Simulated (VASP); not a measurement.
Input of a VASP 6.6.1 run:

File INCAR:

```
SYSTEM = WSeS
PREC = Accurate
ENCUT = 400
EDIFF = 1E-6
ISMEAR = 0
SIGMA = 0.04
LREAL = .False.
LASPH = .True.
NELM = 120
ALGO = Normal
ISIF = 2
LWAVE = .False.
LCHARG = .True.
LDIPOL = .True.
IDIPOL = 3
DIPOL = 0.5 0.5 0.625
GGA = CA
LELF = .True.
LVHAR = .True.
LVACPOTAV = .True.
NBANDS = 20
GGA_COMPAT = .False.
NELMDL = -8
```

The input KPOINTS:

```
Automatic mesh
0
Gamma
  12 12 1
  0 0 0
```

POSCAR

```
WSeS
1.0
    3.1528440601      0.0000000000      0.0000000000
   -1.5764220301      2.7304430502      0.0000000000
    0.0000000000      0.0000000000     24.3200000000
S W Se
1 1 1
Direct
    0.0000000000      0.0000000000      0.5588924750
    0.3333333333      0.6666666667      0.6222006397
    0.0000000000      0.0000000000      0.6925873360
```

Potentials or basis: VASP PAW LDA potentials, release 64 (S, W_sv, Se).

The run is started by

```sh
$ cat potpaw_LDA.64/S/POTCAR potpaw_LDA.64/W_sv/POTCAR potpaw_LDA.64/Se/POTCAR > POTCAR
$ mpirun -np 1 vasp_std > vasp.out
```

Task: Estimate the band gap on the k mesh.

Result: 1.77 eV, indirect (least direct gap 2.04 eV).

Task: Predict the largest force.

Result: 0.098 eV/Å.

Forces on the atoms (eV/Å):
```
S    0.000  0.000 -0.045
W    0.000  0.000 -0.053
Se   0.000  0.000  0.098
```

Caveat: spin-orbit coupling is left out, which moves the levels of the heavy elements.

Run time: the LDA single point behind this (3 atoms in its input) took 72 s (wall time) on one MPI rank of Intel Xeon Platinum 8488C (Sapphire Rapids). The host was shared with other jobs, which can slow a run.
